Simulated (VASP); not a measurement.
Runs of VASP 6.6.1 on NiS4. It takes space group I4_1/amd (No. 141, tetragonal). The conventional cell has a = 7.497 Å, b = 7.497 Å, c = 6.695 Å, α = 90.00°, β = 90.00°, γ = 90.00°. S (site symmetry m) has 2 Ni at 2.36 to 2.64 Å and 8 S at 2.87 to 3.19 Å within 3.2 Å. Within 3.1 Å of Ni (site symmetry -4m2) lie 8 S at 2.36 to 2.64 Å. 

```tsv
level	smearing	gap on the mesh (eV)	pressure (GPa)	largest force (eV/Å)
r2SCAN	fermi-dirac 0.1 eV	none	(a)	0.79
r2SCAN	methfessel-paxton 0.005 eV	none	-10.4	0.83
RPBE	fermi-dirac 0.1 eV	none	-6.6	0.62
r2SCAN	gaussian 0.01 eV	none	-10.4	0.82
```

Alike in all rows: task single point; potentials or basis VASP PAW PBE potentials, release 64 (S, Ni); no spin polarisation; cell as given; k mesh 4 × 4 × 4; cutoff (eV) 520.

Fill in the values left out.

(a) -10.3.

Caveats: the PAW data sets were made with another functional, which shifts forces and pressure a little; the run has no spin polarisation; the stress differs along the axes, from -17 to -7 GPa (at least some runs); the stress differs along the axes, from -16 to -7 GPa (at least some runs); the stress differs along the axes, from -12 to -4 GPa (at least some runs).

A gap of «none» marks levels without a gap at the run's occupations.

Wall times with 10 atoms in the input: RPBE single point, 6.7 min; r2SCAN single point (3 runs), 16 min each. They ran on one MPI rank of virtual AMD Turin. Launch command: `mpirun -np 1 vasp_std > vasp.out`. Each time covers all that its run computed. The hosts were shared with other jobs, which can slow a run.
